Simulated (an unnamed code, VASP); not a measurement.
# MgZr2N in VASP and in the unnamed code

INCAR

```
SYSTEM = MgZr2N
PREC     = Accurate       ! precision mode
ENCUT    = 600            ! plane-wave cutoff, eV
EDIFF    = 1E-6           ! SCF threshold, eV
ISMEAR   = 0              ! smearing method
SIGMA    = 0.1            ! smearing width, eV
LREAL    = .FALSE.        ! projectors in reciprocal space
LASPH    = .TRUE.         ! aspherical terms in the spheres
NELM     = 100            ! most SCF steps
ALGO     = Normal         ! electronic algorithm
ISIF     = 3              ! what is computed and relaxed
LWAVE    = .FALSE.        ! write WAVECAR
LCHARG   = .FALSE.        ! write CHGCAR
GGA      = PE             ! functional
IBRION   = 2              ! ionic algorithm
NSW      = 90             ! ionic steps
EDIFFG   = -0.04          ! ionic threshold
```

Contents of KPOINTS:

```
Automatic mesh
0
G
  6 6 6
  0 0 0
```

Contents of POSCAR:

```
MgZr2N
1.0
    2.2235937700      1.2837924600      3.5904183900
   -2.2235937700      1.2837924600      3.5904183900
    0.0000000000     -2.5675849300      3.5904183900
Mg Zr N
1 2 1
Direct
    0.5000000000      0.5000000000      0.5000000000
    0.8245010100      0.8245010100      0.8245010100
    0.1754989900      0.1754989900      0.1754989900
    0.0000000000      0.0000000000      0.0000000000
```

Input for the unnamed code:

```yaml
crystal:
  lattice:
    - [2.22359377, 1.28379246, 3.59041839]
    - [-2.22359377, 1.28379246, 3.59041839]
    - [0.0, -2.56758493, 3.59041839]
  atoms:
    - { symbol: Mg, position: [0.5, 0.5, 0.5] }
    - { symbol: Zr, position: [0.82450101, 0.82450101, 0.82450101] }
    - { symbol: Zr, position: [0.17549899, 0.17549899, 0.17549899] }
    - { symbol: "N", position: [0.0, 0.0, 0.0] }
basis:
  ecutwfc: 420
kpoints:
  mp_grid: { grid: [6, 6, 6] }
hamiltonian:
  xc: pbe
scf:
  occupations: { method: gaussian, width: 0.1 }
  lower_state_search: "off"
output:
  forces: true
  stress: true
  eigenvalues: true
relax:
  adjacent_minimum: "off"
  f_tol: 0.04
  max_steps: 70
  cell: { stress_tol: 0.4 }
```

Alike in both runs: task relaxation of cell and atoms; functional PBE; k mesh 6 × 6 × 6; occupations gaussian, width 0.1 eV; no spin polarisation.

|  | VASP | unnamed code |
| --- | --- | --- |
| version | VASP 6.6.1 | unnamed code |
| potentials or method | VASP PAW PBE potentials, release 64 (Mg, Zr_sv, N), cutoff 600 eV | scalar-relativistic, plane waves, PAW |
| valence electrons in the cell | 31 | 39 |

The unnamed code gave:

| Quantity | Value |
| --- | --- |
| gap on the k mesh at the Fermi level, each at its own relaxed structure (eV) | none |
| relaxed volume (Å³/atom) | 21.96 |
| relaxed cell length with the largest relative difference (Å) | 4.680 |

Problem. Estimate VASP's values.

Solution. gap on the k mesh at the Fermi level, each at its own relaxed structure (eV): none; relaxed volume (Å³/atom): 21.54; relaxed cell length with the largest relative difference (Å): 4.642.

A gap of «none» marks a metal or a gap that the smearing closes. VASP's potentials hold 31 valence electrons a cell and the unnamed code's 39, so a difference there can come from the potentials and not from the codes.

Noted on VASP's run: the volume moved by over 15 %.

Cost of the runs:

- unnamed code: 47 s of wall time on 1 thread of an Arm Neoverse V1, started by `dft run input.yaml --threads 1 --pin off --max-ram 2560MiB --backend cpu --events-out ev --progress --plain --runs-dir out`.

Each run was timed once on a shared host, so it is rough. The unnamed code's time covers its whole relaxation, of 13 steps. The unnamed code was a development build. These times show the scale of the cost.
